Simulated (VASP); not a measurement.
Set up this calculation in VASP 6.6.1, as the native input.

```
Task                   : relaxation of the atoms
Functional             : PBE
Potentials or basis    : VASP PAW PBE potentials, release 64 (W_sv, S)
Cutoff                 : 520 eV
k mesh                 : 12 × 12 × 1
Occupations            : gaussian, width 0.01 eV
Spin                   : no spin polarisation
Dipole correction      : yes
Further INCAR settings : ALGO = Normal; EDIFF = 1e-06; IBRION = 2; EDIFFG = -0.003; NSW = 80
```

The structure of WS2 lies in POSCAR:

```
WS2
1.0
    3.1372350000      0.0000000000      0.0000000000
   -1.5686175000      2.7169252076      0.0000000000
    0.0000000000      0.0000000000     20.0000000000
W S
1 2
Direct
    0.3333333333      0.6666666667      0.5000000000
    0.6666666667      0.3333333333      0.5785000000
    0.6666666667      0.3333333333      0.4215000000
```

These files were run (other wordings do the same):

INCAR

```
SYSTEM = WS2
PREC = Accurate
ENCUT = 520
EDIFF = 1E-6
ISMEAR = 0
SIGMA = 0.01
LREAL = .FALSE.
LASPH = .TRUE.
NELM = 100
ALGO = Normal
ISIF = 2
LWAVE = .FALSE.
LCHARG = .FALSE.
LDIPOL = .TRUE.
IDIPOL = 3
DIPOL = 0.5 0.5 0.500
GGA = PE
IBRION = 2
NSW = 80
EDIFFG = -0.003
```

KPOINTS

```
regular mesh
0
G
  12 12 1
  0 0 0
```

Potentials or basis: VASP PAW PBE potentials, release 64 (W_sv, S).

Run with:

```console
$ cat potpaw_PBE.64/W_sv/POTCAR potpaw_PBE.64/S/POTCAR > POTCAR
$ mpirun -np 1 vasp_std > vasp.out
```

Results of the run:

| Property | Result |
| --- | --- |
| Energy gained by relaxing | 2.5 meV/atom |
| Ionic steps | 3 |
| Band gap on the k mesh | 1.93 eV (least direct gap 2.04 eV) |

Caveat: spin-orbit coupling is left out, which moves the levels of the heavy elements.

It took 87 s on 1 thread of Intel(R) Xeon(R) Platinum 8488C (Sapphire Rapids), with other jobs on the host, peak memory 0.3 GiB.
